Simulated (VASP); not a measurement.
# ZnCu2SnSe4 (P1) in VASP: notebook

The runs below take ZnCu2SnSe4 through single point, with PBE.

Everything below comes from runs of VASP 6.6.1. Logs are shortened: lines on timing, memory, paths and dates and some standing lists are left out, and cuts for length are marked.

## Step 1: The cell of the first run

The typed cell holds 24 atoms: a = 7.043 Å, b = 7.043 Å, c = 21.128 Å, α = 131.62°, β = 131.62°, γ = 70.82°.

## Step 2: Single point, PBE (atoms moved at random)

INCAR

```
SYSTEM = ZnCu2SnSe4
ALGO = Normal ; EDIFF = 1E-6
EFERMI = MIDGAP ; ENCUT = 340
GGA = PE ; GGA_COMPAT = .False.
ISIF = 2 ; ISMEAR = 0
ISYM = 0 ; LASPH = .True.
LCHARG = .False. ; LREAL = Auto
LWAVE = .False. ; NELM = 120
NSIM = 4 ; PREC = Normal
ROPT = -0.00025 -0.00025 -0.00025 -0.00025 ; SIGMA = 0.03
```

KPOINTS

```
k-points
0
Gamma
  3 3 1
```

POSCAR

```
ZnCu2SnSe4
1.0
   -2.8856370000      2.8856370000      5.7398310000
    2.8856370000     -2.8856370000      5.7398310000
    8.6569110000      8.6569110000    -17.2194930000
Sn Se Zn Cu
3 12 3 6
Direct
    0.5066780000      0.4985560000      0.0014430000
    0.5035980000      0.5020650000      0.3376200000
    0.4986910000      0.5008280000      0.6655980000
    0.3662830000      0.8820280000      0.3328340000
    0.3613490000      0.8901680000      0.6634700000
    0.3599210000      0.8888120000      0.9964250000
    0.8934370000      0.3667220000      0.0005220000
    0.8929780000      0.3711190000      0.3334970000
    0.8957320000      0.3683380000      0.6675380000
    0.1026760000      0.0983700000      0.1538770000
    0.1052850000      0.1107260000      0.4947080000
    0.1033700000      0.1005840000      0.8231120000
    0.6248350000      0.6377930000      0.1760760000
    0.6283670000      0.6405110000      0.5072610000
    0.6355310000      0.6394350000      0.8427710000
    0.7509630000      0.2469680000      0.1652420000
    0.7532810000      0.2554210000      0.5001130000
    0.7448590000      0.2594510000      0.8337470000
    0.0045850000     -0.0030050000      0.0012610000
   -0.0005260000      0.0084990000      0.3359530000
   -0.0045680000     -0.0002870000      0.6654780000
    0.2531340000      0.7493810000      0.1663600000
    0.2513410000      0.7589160000      0.5030860000
    0.2467070000      0.7491930000      0.8334390000
```

Potentials or basis: VASP PAW PBE potentials, release 64 (Sn_d, Se, Zn, Cu).

On the command line:

```
$ cat potpaw_PBE.64/Sn_d/POTCAR potpaw_PBE.64/Se/POTCAR potpaw_PBE.64/Zn/POTCAR potpaw_PBE.64/Cu/POTCAR > POTCAR
$ mpirun -np 8 vasp_std > vasp.out
```

OUTCAR:

```text
SYSTEM = ZnCu2SnSe4
   EDIFF = 1E-6
   EFERMI = MIDGAP
   ENCUT = 340
   GGA = PE
   ISIF = 2
   ISMEAR = 0
   ISYM = 0
   LASPH = .True.
   LREAL = Auto
   NELM = 120
   PREC = Normal

 Found      5 irreducible k-points:

 Following reciprocal coordinates:
            Coordinates               Weight
  0.000000  0.000000  0.000000      1.000000
  0.333333  0.000000 -0.000000      2.000000
  0.000000 -0.333333  0.000000      2.000000
  0.333333  0.333333  0.000000      2.000000
 -0.333333  0.333333  0.000000      2.000000
   k-points           NKPTS =      5   k-points in BZ     NKDIM =      5   number of bands    NBANDS=    136
   number of dos      NEDOS =    301   number of ions     NIONS =     24
   total plane-waves  NPLWV =  98304
   dimension x,y,z NGX =    32 NGY =   32 NGZ =   96
   dimension x,y,z NGXF=    64 NGYF=   64 NGZF=  192
   ions per type =               3  12   3   6
   NGX,Y,Z   is equivalent  to a cutoff of   7.55,  7.55,  7.55 a.u.
   NGXF,Y,Z  is equivalent  to a cutoff of  15.11, 15.11, 15.11 a.u.
 SYSTEM =  ZnCu2SnSe4
   PREC   = normal    normal or accurate (medium, high low for compatibility)
   ISTART =      0    job   : 0-new  1-cont  2-samecut
   ICHARG =      2    charge: 1-file 2-atom 10-const
   ISPIN  =      1    spin polarized calculation?
   LNONCOLLINEAR =      F non collinear calculations
   LSORBIT =      F    spin-orbit coupling
   LASPH  =      T    aspherical Exc in radial PAW
   ENCUT  =  340.0 eV  24.99 Ry    5.00 a.u.  10.59 10.59 31.77*2*pi/ulx,y,z
   NELM   =    120;   NELMIN=  2; NELMDL= -5     # of ELM steps
   EDIFF  = 0.1E-05   stopping-criterion for ELM
   LREAL  =      T    real-space projection
   EDIFFG = 0.1E-04   stopping-criterion for IOM
   NSW    =      0    number of steps for IOM
   IBRION =     -1    ionic relax: 0-MD 1-quasi-New 2-CG
   NFREE  =      0    steps in history (QN), initial steepest desc. (CG)
   ISIF   =      2    stress and relaxation
   ISYM   =      0    0-nonsym 1-usesym 2-fastsym
   POTIM  = 0.5000    time-step for ionic-motion
   TEBEG  =    0.0;   TEEND  =   0.0 temperature during run

   SCALEE = 1.0000    scale energy and forces
   PSTRESS=    0.0 pullay stress
   NELECT =     216.0000    total number of electrons
   NUPDOWN=      -1.0000    fix difference up-down
   EMIN   =  10.00;   EMAX   =-10.00  energy-range for DOS
   EFERMI =   0.00;   METHOD = MIDGAP
   ISMEAR =     0;   SIGMA  =   0.03  broadening in eV -4-tet -1-fermi 0-gaus
   EFERMI_NEDOS =   21; number of points for ismear=-14 and -15
   IALGO  =     38    algorithm
   IMIX   =      4    mixing-type and parameters
     AMIX     =   0.40;   BMIX     =  1.00
     AMIX_MAG =   1.60;   BMIX_MAG =  1.00
  volume/ion in A,a.u.               =      23.90       161.27
  Fermi-wavevector in a.u.,A,eV,Ry     =   1.182238  2.234105 19.016675  1.397686
  Thomas-Fermi vector in A             =   2.318496
   LORBIT       =      0    0 simple, 1 ext, 2 COOP (PROOUT), +10 PAW based schemes
   GGA     = PE    functional components
   LHFCALC =     F    Hartree Fock is set to
   AEXX    =    0.0000 exact exchange contribution
   IVDW    =     0    specifies the selected vdW correction
   LEPSILON=     F    determine dielectric tensor
   LRPA    =     F    only Hartree local field effects (RPA)

   CSHIFT  =0.1000    complex shift for real part using Kramers Kronig

   OMEGAMAX=  -1.0    maximum frequency
 non-spin polarized calculation
 Gauss-broadening in eV      SIGMA  =   0.03
  energy-cutoff  :      340.00
  volume of cell :      573.54
 maximum number of plane-waves:      8193
   NGX = 21   NGY = 21   NGZ = 63

 number of electron     215.9999873 magnetization

 Free energy of the ion-electron system (eV)
  ---------------------------------------------------
  ext. energy  EPLUGINS =         0.00000000
  ---------------------------------------------------
  free energy    TOTEN  =       -88.52256380 eV

  energy without entropy =      -88.51941919  energy(sigma->0) =      -88.52099150

 E-fermi :   3.5958     XC(G=0):  -9.3011

 val. band max:        3.5729605911   @ k =   0.0000   0.0000   0.0000
 cond. band min:       3.6122138747   @ k =   0.0000   0.0000   0.0000
 fundamental gap:      0.0392532836
 Fermi energy:         3.5958299134

 k-point     1 :       0.0000    0.0000    0.0000
  band No.  band energies     occupation
      1     -18.6045      2.00000
      2     -18.5867      2.00000
      3     -18.5763      2.00000
      4     -18.5751      2.00000
      5     -18.5732      2.00000
      6     -18.5685      2.00000
[... 112 lines left out ...]
    119       6.8968      0.00000
    120       6.9815      0.00000

 k-point     2 :       0.3333    0.0000   -0.0000
  band No.  band energies     occupation
      1     -18.6044      2.00000
      2     -18.5866      2.00000
      3     -18.5763      2.00000
      4     -18.5751      2.00000
      5     -18.5731      2.00000
      6     -18.5684      2.00000
[... 112 lines left out ...]
    119       6.7547      0.00000
    120       6.8123      0.00000

 k-point     3 :       0.0000   -0.3333    0.0000
  band No.  band energies     occupation
      1     -18.6044      2.00000
      2     -18.5866      2.00000
      3     -18.5763      2.00000
      4     -18.5751      2.00000
      5     -18.5732      2.00000
      6     -18.5684      2.00000
[... 112 lines left out ...]
    119       6.7371      0.00000
    120       6.7733      0.00000

 k-point     4 :       0.3333    0.3333    0.0000
  band No.  band energies     occupation
      1     -18.6045      2.00000
      2     -18.5865      2.00000
      3     -18.5763      2.00000
      4     -18.5751      2.00000
      5     -18.5732      2.00000
      6     -18.5683      2.00000
[... 112 lines left out ...]
    119       6.5694      0.00000
    120       6.6660      0.00000

 k-point     5 :      -0.3333    0.3333    0.0000
  band No.  band energies     occupation
      1     -18.6045      2.00000
      2     -18.5865      2.00000
      3     -18.5763      2.00000
      4     -18.5752      2.00000
      5     -18.5732      2.00000
      6     -18.5684      2.00000
[... 112 lines left out ...]
    119       6.9297      0.00000
    120       6.9858      0.00000
 [bands above 120 left out]

------------------------ aborting loop because EDIFF is reached ----------------------------------------

  FORCE on cell =-STRESS in cart. coord.  units (eV):
  Direction    XX          YY          ZZ          XY          YZ          ZX
  --------------------------------------------------------------------------------------
  -------------------------------------------------------------------------------------
  Total        1.4473906      1.4291410      1.4828027     -0.4138826     -0.9126592     -1.3359889
  in kB        4.0432686      3.9922883      4.1421918     -1.1561761     -2.5495027     -3.7320691
  external PRESSURE =       4.0592496 kB  Pullay stress =       0.0000000 kB

 VOLUME and BASIS-vectors are now :
 -----------------------------------------------------------------------------
  energy-cutoff  :      340.00
  volume of cell :      573.54
      direct lattice vectors                 reciprocal lattice vectors
    -2.885637000  2.885637000  5.739831000     0.000000000  0.173271967  0.087110579
     2.885637000 -2.885637000  5.739831000     0.173271967  0.000000000  0.087110579
     8.656911000  8.656911000-17.219493000     0.057757322  0.057757322  0.000000000

 POSITION                                       TOTAL-FORCE (eV/Angst)
 -----------------------------------------------------------------------------------
     -0.01095      0.03593      5.74503         0.128992     -0.391082     -0.230509
      2.91832      2.92717     -0.04131        -0.852068     -0.520077      0.318704
      5.76819      5.75586     -5.72419         0.064543      0.147512      0.052953
      4.36957      1.39306      1.43386         0.228969     -0.398808      0.344970
      7.26958      4.21762     -4.24112         0.113508     -0.035480     -0.034693
     10.15215      7.09978     -9.99042        -0.108557      0.151278      0.001915
[... 16 lines left out ...]
      5.81985      2.89049     -2.86418        -0.179415     -0.093989     -0.035834
      8.66500      5.76502     -8.63510        -0.071934      0.008727      0.111587
 -----------------------------------------------------------------------------------
    total drift:                               -0.011178     -0.001248      0.003179

  FREE ENERGIE OF THE ION-ELECTRON SYSTEM (eV)
  ---------------------------------------------------
  free  energy   TOTEN  =       -88.5225638028 eV

  energy  without entropy=      -88.5194191914  energy(sigma->0) =      -88.52099150
```

It took 43 s on 8 MPI ranks of Intel Xeon 6975P-C (Granite Rapids), shared host; peak memory 0.16 GiB.

Results:

```yaml
Free_energy: -88.5226 eV
Pressure: 0.4 GPa
Largest_force: 1.048 eV/Å
Band_gap_on_the_k_mesh: 0.04 eV
```

Forces in eV/Å, atoms in the order of the input:
```
Sn   0.129 -0.391 -0.231
Sn  -0.852 -0.520  0.319
Sn   0.065  0.148  0.053
Se   0.229 -0.399  0.345
Se   0.114 -0.035 -0.035
Se  -0.109  0.151  0.002
Se  -0.016  0.277  0.119
Se   0.151  0.272 -0.098
Se   0.074  0.012  0.004
Se   0.186  0.474  0.007
Se  -0.546  0.094  0.380
Se   0.010  0.153  0.175
Se  -0.060  0.174  0.234
Se   0.484  0.363 -0.650
Se   0.230 -0.317 -0.131
Zn   0.038 -0.161 -0.050
Zn   0.179 -0.241 -0.375
Zn  -0.207  0.104 -0.065
Cu   0.002 -0.105  0.136
Cu  -0.055  0.014 -0.058
Cu   0.078  0.124  0.052
Cu   0.130 -0.104 -0.209
Cu  -0.179 -0.094 -0.036
Cu  -0.072  0.009  0.112
```

Stress tensor (GPa, compression positive):
```
 0.40 -0.12 -0.37
-0.12  0.40 -0.25
-0.37 -0.25  0.41
```

Caveat: the cell differs from its parent crystal (atoms moved at random); the cutoff is under 1.25 times the usual one of these potentials, so pressure, stress and relaxed cells hold a basis-set (Pulay) error; spin-orbit coupling is left out, which moves the levels of the heavy elements; forces of over 1 eV/Å act on the atoms, so gaps and moduli don't describe the material at rest.

## Step 3: Single point, PBE (atoms moved at random)

INCAR

```
SYSTEM = ZnCu2SnSe4
ALGO = Normal ; EDIFF = 1E-6
EFERMI = MIDGAP ; ENCUT = 470
GGA = PE ; GGA_COMPAT = .False.
ISIF = 2 ; ISMEAR = 0
ISYM = 0 ; LASPH = .True.
LCHARG = .False. ; LREAL = .False.
LWAVE = .False. ; NELM = 120
NSIM = 4 ; PREC = Accurate
SIGMA = 0.03
```

KPOINTS is that of step 2.

POSCAR is that of step 2.

Potentials or basis: VASP PAW PBE potentials, release 64 (Sn_d, Se, Zn, Cu).

On the command line:

```
$ cat potpaw_PBE.64/Sn_d/POTCAR potpaw_PBE.64/Se/POTCAR potpaw_PBE.64/Zn/POTCAR potpaw_PBE.64/Cu/POTCAR > POTCAR
$ mpirun -np 8 vasp_std > vasp.out
```

It took 98 s on 8 MPI ranks of Intel Xeon 6975P-C (Granite Rapids), shared host; peak memory 0.3 GiB.

The run converged. Its results:

```
Free energy            : -88.4810 eV
Pressure               : 0.4 GPa
Largest force          : 1.048 eV/Å
Band gap on the k mesh : 0.04 eV
```

Forces on the atoms (eV/Å):
```
Sn   0.128 -0.390 -0.229
Sn  -0.852 -0.521  0.319
Sn   0.064  0.147  0.054
Se   0.227 -0.397  0.344
Se   0.112 -0.032 -0.035
Se  -0.111  0.154  0.000
Se  -0.015  0.274  0.117
Se   0.152  0.269 -0.099
Se   0.075  0.009  0.003
Se   0.189  0.475  0.008
Se  -0.545  0.095  0.381
Se   0.012  0.153  0.175
Se  -0.063  0.172  0.236
Se   0.481  0.363 -0.649
Se   0.227 -0.318 -0.128
Zn   0.043 -0.161 -0.052
Zn   0.179 -0.242 -0.381
Zn  -0.208  0.105 -0.063
Cu   0.005 -0.109  0.136
Cu  -0.053  0.015 -0.058
Cu   0.076  0.130  0.052
Cu   0.134 -0.107 -0.211
Cu  -0.178 -0.096 -0.036
Cu  -0.076  0.011  0.114
```

Stress tensor (GPa, compression positive):
```
 0.44 -0.11 -0.37
-0.11  0.43 -0.25
-0.37 -0.25  0.44
```

Levels at points of the mesh, in eV from the valence-band top:
```
           k point  band 106  band 107  band 108  band 109  band 110  band 111
(0.00, 0.00, 0.00)     -0.22     -0.01      0.00      0.04      0.79      0.87
```

Caveat: the cell differs from its parent crystal (atoms moved at random); spin-orbit coupling is left out, which moves the levels of the heavy elements; forces of over 1 eV/Å act on the atoms, so gaps and moduli don't describe the material at rest.
